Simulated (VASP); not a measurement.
A run of VASP 6.6.1:

INCAR

```
SYSTEM = YSb
PREC = Accurate ; ENCUT = 500
EDIFF = 1E-7 ; ISMEAR = 0
SIGMA = 0.1 ; LREAL = .FALSE.
LASPH = .TRUE. ; NELM = 120
ALGO = Normal ; ISIF = 3
LWAVE = .FALSE. ; LCHARG = .FALSE.
GGA = PS ; IBRION = 2
NSW = 80 ; EDIFFG = -0.02
PSTRESS = 150.0 ; GGA_COMPAT = .FALSE.
NELMIN = 4
```

File KPOINTS:

```
Automatic mesh
0
G
  6 6 6
  0 0 0
```

The input POSCAR:

```
YSb
1.0
    0.0000000000      3.0950000000      3.0950000000
    3.0950000000      0.0000000000      3.0950000000
    3.0950000000      3.0950000000      0.0000000000
Y Sb
1 1
Direct
    0.0000000000      0.0000000000      0.0000000000
    0.5000000000      0.5000000000      0.5000000000
```

Potentials or basis: VASP PAW PBE potentials, release 64 (Y_sv, Sb).

Launch:

```console
$ cat potpaw_PBE.64/Y_sv/POTCAR potpaw_PBE.64/Sb/POTCAR > POTCAR
$ mpirun -np 1 vasp_std > vasp.out
```

Hardware: 1 thread of Intel(R) Xeon(R) Processor (Emerald Rapids), with other jobs on the host.

Problem. Estimate the wall time of this run.

Solution. Run time: 73 s on 1 thread of Intel(R) Xeon(R) Processor (Emerald Rapids) (shared host), peak memory 0.2 GiB. Counts: scf iterations 63, k points 16, ion steps 5.
